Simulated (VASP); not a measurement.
A run of VASP 6.6.1:

Contents of INCAR:

```
SYSTEM = Ta2B2O
PREC = Accurate
ENCUT = 600
EDIFF = 1E-7
ISMEAR = 0
SIGMA = 0.15
LREAL = .FALSE.
LASPH = .TRUE.
NELM = 120
ALGO = Normal
ISIF = 3
LWAVE = .FALSE.
LCHARG = .FALSE.
GGA = PE
IBRION = 2
NSW = 36
EDIFFG = -0.08
GGA_COMPAT = .FALSE.
NELMIN = 4
```

File KPOINTS:

```
regular mesh
0
G
  4 4 4
  0 0 0
```

POSCAR

```
Ta2B2O
1.0
   -2.2968291600      2.2968291600      3.3826394500
    2.2968291600     -2.2968291600      3.3826394500
    2.2968291600      2.2968291600     -3.3826394500
Ta B O
2 2 1
Direct
    0.2976555400      0.2976555400      0.0000000000
    0.7023444600      0.7023444600      0.0000000000
    0.7500000000      0.2500000000      0.5000000000
    0.2500000000      0.7500000000      0.5000000000
    0.0000000000      0.0000000000      0.0000000000
```

Potentials or basis: VASP PAW PBE potentials, release 64 (Ta_pv, B, O).

Command:

```console
$ cat potpaw_PBE.64/Ta_pv/POTCAR potpaw_PBE.64/B/POTCAR potpaw_PBE.64/O/POTCAR > POTCAR
$ mpirun -np 1 vasp_std > vasp.out
```

Hardware: 1 thread of Intel Xeon 8481C, on a shared host.

**Question.** How long does it take, and how much memory?

**Answer.** Wall time 7.7 min on 1 thread of Intel Xeon 8481C, on a shared host, peak memory 0.27 GiB. Counts: scf iterations 161, k points 13, ion steps 14.
